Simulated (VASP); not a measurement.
# LiPO (P4/nmm) in VASP: single point with PBE

Aim: the single point of LiPO with PBE.

Everything below comes from runs of VASP 6.6.1. Logs are shortened: lines on timing, memory, paths and dates and some standing lists are left out, and cuts for length are marked.

### 1 The cell of the first run

The structure is tetragonal, space group P4/nmm (No. 129). Conventional cell: a = 3.550 Å, b = 3.550 Å, c = 5.792 Å, α = 90.00°, β = 90.00°, γ = 90.00°. O (site symmetry -4m2) has 4 Li at 2.25 Å and 4 P at 2.25 Å and 4 O at 2.51 Å within 3.0 Å. Within 3.1 Å of Li (site symmetry 4mm) lie 4 O at 2.25 Å and 6 P at 2.51 to 3.01 Å. Within 3.1 Å of P (site symmetry 4mm) lie 4 O at 2.25 Å and 6 Li at 2.51 to 3.01 Å.

### 2 Single point, PBE

INCAR

```
SYSTEM = LiPO
PREC = Accurate ; ENCUT = 750
EDIFF = 1E-6 ; ISMEAR = -1
SIGMA = 0.1 ; LREAL = .False.
LASPH = .True. ; NELM = 120
ALGO = Normal ; ISIF = 2
LWAVE = .False. ; LCHARG = .True.
GGA = PE ; LELF = .True.
LVHAR = .True. ; NBANDS = 23
GGA_COMPAT = .False.
```

KPOINTS

```
Automatic mesh
0
Gamma
  5 5 3
  0 0 0
```

POSCAR

```
LiPO
1.0
    3.5495910000      0.0000000000      0.0000000000
    0.0000000000      3.5495910000      0.0000000000
    0.0000000000      0.0000000000      5.7922480000
O Li P
2 2 2
Direct
    0.0000000000      0.0000000000      0.0000000000
    0.5000000000      0.5000000000      0.0000000000
    0.5000000000      0.0000000000      0.7600000000
    0.0000000000      0.5000000000      0.2400000000
    0.5000000000      0.0000000000      0.2400000000
    0.0000000000      0.5000000000      0.7600000000
```

Potentials or basis: VASP PAW PBE potentials, release 64 (O, Li_sv, P).

Run with:

```sh
$ cat potpaw_PBE.64/O/POTCAR potpaw_PBE.64/Li_sv/POTCAR potpaw_PBE.64/P/POTCAR > POTCAR
$ mpirun -np 1 vasp_std > vasp.out
```

OUTCAR:

```text
SYSTEM = LiPO
   PREC = Accurate
   ENCUT = 750
   EDIFF = 1E-6
   ISMEAR = -1
   LREAL = .False.
   LASPH = .True.
   NELM = 120
   ISIF = 2
   GGA = PE

 ion  position               nearest neighbor table
   1  0.000  0.000  0.000-   3 2.25   4 2.25   5 2.25   6 2.25   4 2.25   6 2.25   3 2.25   5 2.25

   2  0.500  0.500  0.000-   3 2.25   4 2.25   5 2.25   6 2.25   3 2.25   5 2.25   4 2.25   6 2.25

   3  0.500  0.000  0.760-   1 2.25   2 2.25   2 2.25   1 2.25   6 2.51   6 2.51   6 2.51   6 2.51
                             5 2.78
   4  0.000  0.500  0.240-   1 2.25   2 2.25   1 2.25   2 2.25   5 2.51   5 2.51   5 2.51   5 2.51
                             6 2.78
   5  0.500  0.000  0.240-   1 2.25   2 2.25   2 2.25   1 2.25   4 2.51   4 2.51   4 2.51   4 2.51
                             3 2.78
   6  0.000  0.500  0.760-   1 2.25   2 2.25   1 2.25   2 2.25   3 2.51   3 2.51   3 2.51   3 2.51
                             4 2.78

  LATTYP: Found a simple tetragonal cell.
 ALAT       =     3.5495910000
 C/A-ratio  =     1.6318071575

  Lattice vectors:

 A1 = (   3.5495910000,   0.0000000000,   0.0000000000)
 A2 = (   0.0000000000,   3.5495910000,   0.0000000000)
 A3 = (   0.0000000000,   0.0000000000,   5.7922480000)

Analysis of symmetry for initial positions (statically):
=====================================================================
 Subroutine PRICEL returns:
 Original cell was already a primitive cell.

 Routine SETGRP: Setting up the symmetry group for a
 simple tetragonal supercell.

 Subroutine GETGRP returns: Found 16 space group operations
 (whereof  8 operations were pure point group operations)
 out of a pool of 16 trial point group operations.

The static configuration has the point symmetry D_2d.
 The point group associated with its full space group is D_4h.

Analysis of symmetry for dynamics (positions and initial velocities):
=====================================================================
 Subroutine PRICEL returns:
 Original cell was already a primitive cell.

 Routine SETGRP: Setting up the symmetry group for a
 simple tetragonal supercell.

 Subroutine GETGRP returns: Found 16 space group operations
 (whereof  8 operations were pure point group operations)
 out of a pool of 16 trial point group operations.

The dynamic configuration has the point symmetry D_2d.
 The point group associated with its full space group is D_4h.

 Subroutine INISYM returns: Found 16 space group operations
 (whereof  8 operations are pure point group operations),
 and found     1 'primitive' translations

----------------------------------------------------------------------------------------

                                     Primitive cell

  volume of cell :      72.9800

  direct lattice vectors                    reciprocal lattice vectors
     3.549591000  0.000000000  0.000000000     0.281722598  0.000000000  0.000000000
     0.000000000  3.549591000  0.000000000     0.000000000  0.281722598  0.000000000
     0.000000000  0.000000000  5.792248000     0.000000000  0.000000000  0.172644541

  length of vectors
     3.549591000  3.549591000  5.792248000     0.281722598  0.281722598  0.172644541

  position of ions in fractional coordinates (direct lattice)
     0.000000000  0.000000000  0.000000000
     0.500000000  0.500000000  0.000000000
     0.500000000  0.000000000  0.760000000
     0.000000000  0.500000000  0.240000000
     0.500000000  0.000000000  0.240000000
     0.000000000  0.500000000  0.760000000

  ion indices of the primitive-cell ions
   primitive index   ion index
                 1           1
                 2           2
                 3           3
                 4           4
                 5           5
                 6           6

----------------------------------------------------------------------------------------

 KPOINTS: Automatic mesh

Automatic generation of k-mesh.
 Grid dimensions read from file:
 generate k-points for:    5    5    3

 Generating k-lattice:

  Cartesian coordinates                     Fractional coordinates (reciprocal lattice)
     0.056344520  0.000000000  0.000000000     0.200000000  0.000000000  0.000000000
     0.000000000  0.056344520  0.000000000     0.000000000  0.200000000  0.000000000
     0.000000000  0.000000000  0.057548180     0.000000000  0.000000000  0.333333333

  Length of vectors
     0.056344520  0.056344520  0.057548180

  Shift w.r.t. Gamma in fractional coordinates (k-lattice)
     0.000000000  0.000000000  0.000000000

 Subroutine IBZKPT returns following result:
 ===========================================

 Found     12 irreducible k-points:

 Following reciprocal coordinates:
            Coordinates               Weight
  0.000000  0.000000  0.000000      1.000000
  0.200000  0.000000  0.000000      4.000000
  0.400000  0.000000  0.000000      4.000000
  0.200000  0.200000  0.000000      4.000000
  0.400000  0.200000  0.000000      8.000000
  0.400000  0.400000  0.000000      4.000000
  0.000000  0.000000  0.333333      2.000000
  0.200000  0.000000  0.333333      8.000000
  0.400000  0.000000  0.333333      8.000000
  0.200000  0.200000  0.333333      8.000000
  0.400000  0.200000  0.333333     16.000000
  0.400000  0.400000  0.333333      8.000000
   k-points           NKPTS =     12   k-points in BZ     NKDIM =     12   number of bands    NBANDS=     23
   number of dos      NEDOS =    301   number of ions     NIONS =      6
   total plane-waves  NPLWV =  55296
   dimension x,y,z NGX =    32 NGY =   32 NGZ =   54
   dimension x,y,z NGXF=    64 NGYF=   64 NGZF=  108
   ions per type =               2   2   2
   NGX,Y,Z   is equivalent  to a cutoff of  14.99, 14.99, 15.50 a.u.
   NGXF,Y,Z  is equivalent  to a cutoff of  29.97, 29.97, 31.00 a.u.
 SYSTEM =  LiPO
   PREC   = accura    normal or accurate (medium, high low for compatibility)
   ISTART =      0    job   : 0-new  1-cont  2-samecut
   ICHARG =      2    charge: 1-file 2-atom 10-const
   ISPIN  =      1    spin polarized calculation?
   LNONCOLLINEAR =      F non collinear calculations
   LSORBIT =      F    spin-orbit coupling
   LASPH  =      T    aspherical Exc in radial PAW
   ENCUT  =  750.0 eV  55.12 Ry    7.42 a.u.   7.93  7.93 12.93*2*pi/ulx,y,z
   NELM   =    120;   NELMIN=  2; NELMDL= -5     # of ELM steps
   EDIFF  = 0.1E-05   stopping-criterion for ELM
   LREAL  =      F    real-space projection
   EDIFFG = 0.1E-04   stopping-criterion for IOM
   NSW    =      0    number of steps for IOM
   IBRION =     -1    ionic relax: 0-MD 1-quasi-New 2-CG
   NFREE  =      0    steps in history (QN), initial steepest desc. (CG)
   ISIF   =      2    stress and relaxation
   ISYM   =      2    0-nonsym 1-usesym 2-fastsym
   POTIM  = 0.5000    time-step for ionic-motion
   TEBEG  =    0.0;   TEEND  =   0.0 temperature during run
   PSTRESS=    0.0 pullay stress
   NELECT =      28.0000    total number of electrons
   NUPDOWN=      -1.0000    fix difference up-down
   EMIN   =  10.00;   EMAX   =-10.00  energy-range for DOS
   EFERMI =   0.00;   METHOD = LEGACY
   ISMEAR =    -1;   SIGMA  =   0.10  broadening in eV -4-tet -1-fermi 0-gaus
   EFERMI_NEDOS =   21; number of points for ismear=-14 and -15
   IALGO  =     38    algorithm
   IMIX   =      4    mixing-type and parameters
     AMIX     =   0.40;   BMIX     =  1.00
     AMIX_MAG =   1.60;   BMIX_MAG =  1.00
  volume/ion in A,a.u.               =      12.16        82.08
  Fermi-wavevector in a.u.,A,eV,Ry     =   1.189578  2.247976 19.253547  1.415096
  Thomas-Fermi vector in A             =   2.325682
   LORBIT       =      0    0 simple, 1 ext, 2 COOP (PROOUT), +10 PAW based schemes
   GGA     = PE    functional components
   LHFCALC =     F    Hartree Fock is set to
   AEXX    =    0.0000 exact exchange contribution
   IVDW    =     0    specifies the selected vdW correction
   LEPSILON=     F    determine dielectric tensor
   LRPA    =     F    only Hartree local field effects (RPA)
 non-spin polarized calculation
  energy-cutoff  :      750.00
  volume of cell :       72.98
 maximum number of plane-waves:      3422
 NGX is ok and might be reduce to    32

 number of electron      27.9999996 magnetization

 Free energy of the ion-electron system (eV)
  ---------------------------------------------------
  ext. energy  EPLUGINS =         0.00000000
  ---------------------------------------------------
  free energy    TOTEN  =       -24.67498534 eV

  energy without entropy =      -24.58555229  energy(sigma->0) =      -24.63026881

 E-fermi :   5.2391     XC(G=0): -10.0821

 val. band max:        5.1610643501   @ k =   0.2000   0.2000   0.3333
 cond. band min:       5.2597590292   @ k =   0.2000   0.0000   0.3333
 fundamental gap:      0.0986946790
 Fermi energy:         5.2391103584

 k-point     1 :       0.0000    0.0000    0.0000
  band No.  band energies     occupation
      1     -40.7208      2.00000
      2     -40.7179      2.00000
      3     -15.1594      2.00000
      4     -12.4339      2.00000
      5      -6.1055      2.00000
      6      -4.4731      2.00000
[... 15 lines left out ...]
     22      13.9664      0.00000
     23      15.4520      0.00000

 k-point     2 :       0.2000    0.0000    0.0000
  band No.  band energies     occupation
      1     -40.7199      2.00000
      2     -40.7175      2.00000
      3     -14.9251      2.00000
      4     -12.7065      2.00000
      5      -5.9860      2.00000
      6      -4.4530      2.00000
[... 15 lines left out ...]
     22      13.6652      0.00000
     23      14.0095      0.00000
[... 232 lines left out ...]
     22      13.2583      0.00000
     23      13.6157      0.00000

 k-point    12 :       0.4000    0.4000    0.3333
  band No.  band energies     occupation
      1     -40.7163      2.00000
      2     -40.7161      2.00000
      3     -13.7893      2.00000
      4     -13.5002      2.00000
      5      -5.7651      2.00000
      6      -5.3849      2.00000
[... 15 lines left out ...]
     22      13.5623      0.00000
     23      14.3915      0.00000

------------------------ aborting loop because EDIFF is reached ----------------------------------------

  FORCE on cell =-STRESS in cart. coord.  units (eV):
  Direction    XX          YY          ZZ          XY          YZ          ZX
  --------------------------------------------------------------------------------------
  -------------------------------------------------------------------------------------
  Total        3.4097391      3.4097391     -4.4479722      0.0000000      0.0000000     -0.0000000
  in kB       74.8562316     74.8562316    -97.6492414      0.0000000      0.0000000     -0.0000000
  external PRESSURE =      17.3544072 kB  Pullay stress =       0.0000000 kB

 VOLUME and BASIS-vectors are now :
 -----------------------------------------------------------------------------
  energy-cutoff  :      750.00
  volume of cell :       72.98
      direct lattice vectors                 reciprocal lattice vectors
     3.549591000  0.000000000  0.000000000     0.281722598  0.000000000  0.000000000
     0.000000000  3.549591000  0.000000000     0.000000000  0.281722598  0.000000000
     0.000000000  0.000000000  5.792248000     0.000000000  0.000000000  0.172644541

 POSITION                                       TOTAL-FORCE (eV/Angst)
 -----------------------------------------------------------------------------------
      0.00000      0.00000      0.00000         0.000000     -0.000000      0.000000
      1.77480      1.77480      0.00000         0.000000      0.000000      0.000000
      1.77480      0.00000      4.40211         0.000000     -0.000000      0.308369
      0.00000      1.77480      1.39014         0.000000     -0.000000     -0.308369
      1.77480      0.00000      1.39014         0.000000      0.000000     -0.040779
      0.00000      1.77480      4.40211         0.000000     -0.000000      0.040779
 -----------------------------------------------------------------------------------
    total drift:                                0.000000     -0.000000     -0.000000

  FREE ENERGIE OF THE ION-ELECTRON SYSTEM (eV)
  ---------------------------------------------------
  free  energy   TOTEN  =       -24.6749853373 eV

  energy  without entropy=      -24.5855522874  energy(sigma->0) =      -24.63026881
```

It used 32 s of CPU time on 1 thread of Intel Xeon 8481C, with other jobs on the host.

What came out:

| Item | Value |
| --- | --- |
| Free energy | -24.6750 eV |
| Pressure | 1.7 GPa |
| Largest force | 0.308 eV/Å |
| Band gap on the k mesh | zero (bands 14 and 15 overlap by 0.45 eV) |

Forces in eV/Å, atoms in the order of the input:
```
O    0.000  0.000  0.000
O    0.000  0.000  0.000
Li   0.000  0.000  0.308
Li   0.000  0.000 -0.308
P    0.000  0.000 -0.041
P    0.000  0.000  0.041
```

Stress tensor (GPa, compression positive):
```
 7.49  0.00  0.00
 0.00  7.49  0.00
 0.00  0.00 -9.76
```

Caveat: the k points lie up to 0.36 Å⁻¹ apart.

The gap in the log of VASP goes by the Fermi energy; the results here count the filled bands.